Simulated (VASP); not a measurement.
A run of VASP 6.6.1:

Contents of POSCAR:

```
ZrO2
1.0
    2.5445789638      2.5445789638      0.0000000000
   -2.5445789638      2.5445789638      0.0000000000
    0.0539786712      0.0539786712      5.0891579276
Zr O
2 4
Direct
    0.0000000000      0.0000000000      0.0000000000
    0.5000000000      0.5000000000      0.5000000000
   -0.0014393669      0.5000000000      0.7500479465
    0.5014393669      0.0000000000      0.7499520535
    0.4985606331      0.0000000000      0.2500479465
    0.0014393669      0.5000000000      0.2499520535
```

The input INCAR.step1:

```
ALGO     = Normal         # electronic algorithm
EDIFF    = 1E-5           # SCF threshold, eV
ENCUT    = 660            # plane-wave cutoff, eV
GGA      = PE             # functional
GGA_COMPAT= False        
ISMEAR   = 0              # smearing method
LASPH    = True           # aspherical terms in the spheres
LCHARG   = False          # write CHGCAR
LREAL    = False          # projectors in reciprocal space
LWAVE    = True           # write WAVECAR
NBANDS   = 33             # bands
NELM     = 120            # most SCF steps
PREC     = Accurate       # precision mode
SIGMA    = 0.02           # smearing width, eV
```

The input INCAR.step2:

```
ALGO     = Normal         # electronic algorithm
EDIFF    = 1E-6           # SCF threshold, eV
ENCUT    = 660            # plane-wave cutoff, eV
GGA_COMPAT= False        
ISIF     = 2              # what is computed and relaxed
ISMEAR   = 0              # smearing method
ISTART   = 1            
LASPH    = True           # aspherical terms in the spheres
LCHARG   = True           # write CHGCAR
LELF     = True           # ELF
LMIXTAU  = True         
LREAL    = False          # projectors in reciprocal space
LVHAR    = True         
LWAVE    = False          # write WAVECAR
METAGGA  = R2SCAN         # meta-GGA
NBANDS   = 33             # bands
NELM     = 120            # most SCF steps
PREC     = Accurate       # precision mode
SIGMA    = 0.02           # smearing width, eV
```

Contents of KPOINTS:

```
k-points
0
Gamma
  6 6 6
```

Potentials or basis: VASP PAW PBE potentials, release 64 (Zr_sv, O).

Run with:

```sh
$ cat potpaw_PBE.64/Zr_sv/POTCAR potpaw_PBE.64/O/POTCAR > POTCAR
$ cp INCAR.step1 INCAR
$ mpirun -np 1 vasp_std > vasp.out
$ cp INCAR.step2 INCAR
$ mpirun -np 1 vasp_std > vasp.out
```

Hardware: 1 thread of Oxide Virtual Turin-like Processor (shared host).

Estimate the wall time of this run.

Run time: 15 min on 1 thread of Oxide Virtual Turin-like Processor, with other jobs on the host, peak memory 0.31 GiB. Counts: k points 80.
